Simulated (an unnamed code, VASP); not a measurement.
## One calculation of Mg5SiN2, two programs

```
Mg Si N
1.0
    -1.97234    1.97234    8.44751
     1.97234   -1.97234    8.44751
     1.97234    1.97234   -8.44751
Mg Si N
5 1 2
Direct
  0.41144 0.91144 0.50000
  0.87069 0.37069 0.50000
  0.08856 0.58856 0.50000
  0.62931 0.12931 0.50000
  0.25000 0.75000 0.50000
  0.00000 0.00000 0.00000
  0.32999 0.32999 0.00000
  0.67001 0.67001 0.00000
```

Change from the starting cell: built by hand: vacancy-ordered antifluorite, (001) Si-N-N layers (I-4m2, No. 119).

Alike in both runs: functional PBE; k mesh 4 × 4 × 4; occupations gaussian, width 0.15 eV; no spin polarisation.

The unnamed code relaxed the structure, and its values are those at the end. VASP's run is a single point on that final structure, the one shown.

```csv
,VASP,unnamed code
version,VASP 6.6.1,unnamed code
potentials or method,"VASP PAW PBE potentials, release 64 (Mg, Si, N)","scalar-relativistic, plane waves, PAW"
plane-wave cutoff (eV),520,420
valence electrons in the cell,24,64
```

```csv
,VASP,unnamed code,unnamed code less VASP
gap on the k mesh at the Fermi level (eV),none,none,-
pressure (GPa),-0.3,-0.1,+0.17
rms of the force components (eV/Å),0.030,0.027,-0.0036
```

A gap of «none» marks a metal or a gap that the smearing closes. The functional is the same, so the differences come from potentials, cutoffs and numerics. VASP's potentials hold 24 valence electrons a cell and the unnamed code's 64, so a difference there can come from the potentials and not from the codes.

The k mesh is coarse, so the values compare programs but aren't converged.

Cost of the runs:

|  | unnamed code | VASP |
| --- | --- | --- |
| wall time | 30 s | not given |
| run on | 1 thread | 1 core |
| processor | Intel Xeon Platinum 8259CL (Skylake/Cascade Lake) | Intel Xeon 8259CL |
| launch command | `dft run input.yaml --threads 1 --pin off --max-ram 2560MiB --backend cpu --events-out ev --progress --plain --runs-dir out` | `mpirun -np 1 vasp_std > vasp.out` |

Each time is that of a single run on a host shared with other jobs, which can slow it. The unnamed code's time covers its whole relaxation, of 6 steps. The unnamed code was a development build. These times show the scale of the cost.
